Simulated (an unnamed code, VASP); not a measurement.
## Sc3Cu2: VASP beside the unnamed code

The input INCAR:

```
SYSTEM = Sc3Cu2
ALGO = Fast ; EDIFF = 1E-6
ENCUT = 520 ; GGA = PE
ISIF = 2 ; ISMEAR = 0
LASPH = .True. ; LCHARG = .False.
LREAL = .False. ; LWAVE = .False.
NBANDS = 36 ; NELM = 80
PREC = Accurate ; SIGMA = 0.1
```

KPOINTS

```
k-points
0
Gamma
  6 6 6
  0 0 0
```

Contents of POSCAR:

```
Sc3Cu2
1.0
    1.7516135700      1.0112945600      7.8867570600
   -1.7516135700      1.0112945600      7.8867570600
    0.0000000000     -2.0225891300      7.8867570600
Sc Cu
3 2
Direct
    0.2144860000      0.2144860000      0.2144860000
    0.7855140000      0.7855140000      0.7855140000
    0.0000000000      0.0000000000      0.0000000000
    0.5992919800      0.5992919800      0.5992919800
    0.4007080200      0.4007080200      0.4007080200
```

Input for the unnamed code:

```yaml
crystal:
  lattice:
    - [1.75161357, 1.01129456, 7.88675706]
    - [-1.75161357, 1.01129456, 7.88675706]
    - [0.0, -2.02258913, 7.88675706]
  atoms:
    - { symbol: Sc, position: [0.214486, 0.214486, 0.214486] }
    - { symbol: Sc, position: [0.785514, 0.785514, 0.785514] }
    - { symbol: Sc, position: [0.0, 0.0, 0.0] }
    - { symbol: Cu, position: [0.59929198, 0.59929198, 0.59929198] }
    - { symbol: Cu, position: [0.40070802, 0.40070802, 0.40070802] }
basis:
  ecutwfc: 420
kpoints:
  mp_grid: { grid: [6, 6, 6] }
hamiltonian:
  xc: pbe
scf:
  occupations: { method: gaussian, width: 0.1 }
  lower_state_search: "off"
output:
  forces: true
  stress: true
  eigenvalues: true
```

Change from the starting cell: species swapped into the In2Te3 type (R-3m, No. 166).

Alike in both runs: task single point; functional PBE; k mesh 6 × 6 × 6; occupations gaussian, width 0.1 eV; no spin polarisation.

|  | VASP | unnamed code |
| --- | --- | --- |
| version | VASP 6.6.1 | unnamed code |
| potentials or method | VASP PAW PBE potentials, release 64 (Sc_sv, Cu) | scalar-relativistic, plane waves, PAW |
| plane-wave cutoff (eV) | 520 | 420 |
| valence electrons in the cell | 55 | 71 |

```tsv
	VASP	unnamed code	unnamed code less VASP
gap on the k mesh at the Fermi level (eV)	none	none	-
pressure (GPa)	25.0	24.6	-0.40
traceless stress, the component that is largest in VASP (GPa)	-0.93	-0.81	+0.118
rms of the force components (eV/Å)	0.770	0.746	-0.0244
```

Atom by atom the forces differ by 0.024 eV/Å (rms over components). A gap of «none» marks a metal or a gap that the smearing closes. The functional is the same, so the differences come from potentials, cutoffs and numerics. VASP's potentials hold 55 valence electrons a cell and the unnamed code's 71, so a difference there can come from the potentials and not from the codes.

Run times:

- unnamed code: 8.6 s of wall time on 1 thread of an Intel Xeon at 2.7 GHz, started by `dft run input.yaml --threads 1 --pin off --max-ram 2560MiB --backend cpu --events-out ev --progress --plain --runs-dir out`.

Each time is that of a single run on a host shared with other jobs, which can slow it. A run may also have computed things that aren't shown. The unnamed code was a development build. These times show the scale of the cost.
